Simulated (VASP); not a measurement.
A run of VASP 6.6.1 is set up as follows.

File INCAR:

```
SYSTEM = HfGa2As2
ALGO = Fast ; EDIFF = 1E-6
ENCUT = 520 ; GGA = PE
ISIF = 2 ; ISMEAR = 0
LASPH = .True. ; LCHARG = .False.
LREAL = .False. ; LWAVE = .False.
NBANDS = 31 ; NELM = 100
PREC = Accurate ; SIGMA = 0.1
```

Contents of KPOINTS:

```
k-points
0
Gamma
  12 12 4
  0 0 0
```

The input POSCAR:

```
HfGa2As2
1.0
    4.3285954507      0.0000000000      0.0000000000
   -2.1642977253      3.7486736230      0.0000000000
    0.0000000000      0.0000000000      8.7369794606
Hf Ga As
1 2 2
Direct
    0.0000000000      0.0000000000      0.5000000000
    0.0000000000      0.0000000000      0.8159245605
    0.0000000000      0.0000000000      0.1840754395
    0.3333333333      0.6666666667      0.0000000000
    0.6666666667      0.3333333333      0.0000000000
```

Potentials or basis: VASP PAW PBE potentials, release 64 (Hf_pv, Ga_d, As).

The run is started by

```console
$ cat potpaw_PBE.64/Hf_pv/POTCAR potpaw_PBE.64/Ga_d/POTCAR potpaw_PBE.64/As/POTCAR > POTCAR
$ mpirun -np 1 vasp_std > vasp.out
```

**Question.** What does it give for the pressure?

**Answer.** 0.1 GPa.

**Question.** Predict the band gap on the k mesh.

**Answer.** Zero (bands 23 and 24 overlap by 0.72 eV).

**Question.** Predict the largest force.

**Answer.** 0.033 eV/Å.

Stress tensor (GPa, compression positive):
```
 0.20  0.00  0.00
 0.00  0.20  0.00
 0.00  0.00 -0.04
```

Caveat: spin-orbit coupling is left out, which moves the levels of the heavy elements.

Run time: the PBE single point behind this (5 atoms in its input) needed 4.5 min of wall time on one MPI rank of virtual AMD Turin. The host was shared with other jobs, which can slow a run.
